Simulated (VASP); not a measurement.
Write the native input for VASP 6.6.1 that does the following.

```
Task                               : single point
Functional                         : HSE06
Potentials or basis                : VASP PAW PBE potentials, release 64 (Sr_sv)
Cutoff                             : 520 eV
k mesh                             : 1 × 1 × 1
Occupations                        : fermi-dirac, width 0.01 eV
Spin                               : collinear spin, zero start
Starting moments                   : [0.01] μB
Dipole correction                  : no
Grid for exact exchange (PRECFOCK) : Normal
Further INCAR settings             : ALGO = Normal; EDIFF = 1e-06; NBANDS = 15; ISYM = 0
Share of exact exchange            : 0.25
Screening parameter                : 0.2079 1/Å
```

The system is Sr.

```
Sr
1.0
    14.00000    0.00000    0.00000
     0.00000   14.40000    0.00000
     0.00000    0.00000   14.80000
Sr
1
Direct
  0.50000 0.50000 0.50000
```

These files were run (other wordings do the same):

POSCAR

```
Sr
1.0
   14.0000000000      0.0000000000      0.0000000000
    0.0000000000     14.4000000000      0.0000000000
    0.0000000000      0.0000000000     14.8000000000
Sr
1
Direct
    0.5000000000      0.5000000000      0.5000000000
```

INCAR.step1

```
ALGO = Normal ; EDIFF = 1E-5
ENCUT = 520 ; GGA = PE
ISIF = 2 ; ISMEAR = -1
ISPIN = 2 ; ISYM = 0
LASPH = True ; LCHARG = False
LORBIT = 11 ; LREAL = False
LWAVE = True ; MAGMOM = 0.01
NBANDS = 15 ; NELM = 150
PREC = Accurate ; SIGMA = 0.01
```

INCAR.step2

```
ALGO = Normal ; EDIFF = 1E-6
ENCUT = 520 ; GGA = PE
HFSCREEN = 0.2079 ; ISIF = 2
ISMEAR = -1 ; ISPIN = 2
ISTART = 1 ; ISYM = 0
LASPH = True ; LCHARG = False
LHFCALC = True ; LORBIT = 11
LREAL = False ; LWAVE = False
MAGMOM = 0.01 ; NBANDS = 15
NELM = 150 ; PREC = Accurate
PRECFOCK = Normal ; SIGMA = 0.01
```

KPOINTS

```
k-points
0
Gamma
  1 1 1
```

Potentials or basis: VASP PAW PBE potentials, release 64 (Sr_sv).

Command:

```console
$ cat potpaw_PBE.64/Sr_sv/POTCAR > POTCAR
$ cp INCAR.step1 INCAR
$ mpirun -np 1 vasp_gam > vasp.out
$ cp INCAR.step2 INCAR
$ mpirun -np 1 vasp_gam > vasp.out
```

Results of the run:

The pressure is 0.0 GPa, the band gap on the k mesh is 2.51 eV and the net moment is 0.00 μB per cell. The valence electrons inside the program's atomic spheres are Sr 7.82.

Caveat: the PAW data sets were made with another functional, which shifts forces and pressure a little.

Run time: 14 min on 1 thread of Intel(R) Xeon(R) Platinum 8259CL CPU @ 2.50GHz (Skylake/Cascade Lake), with other jobs on the host, peak memory 2.9 GiB.
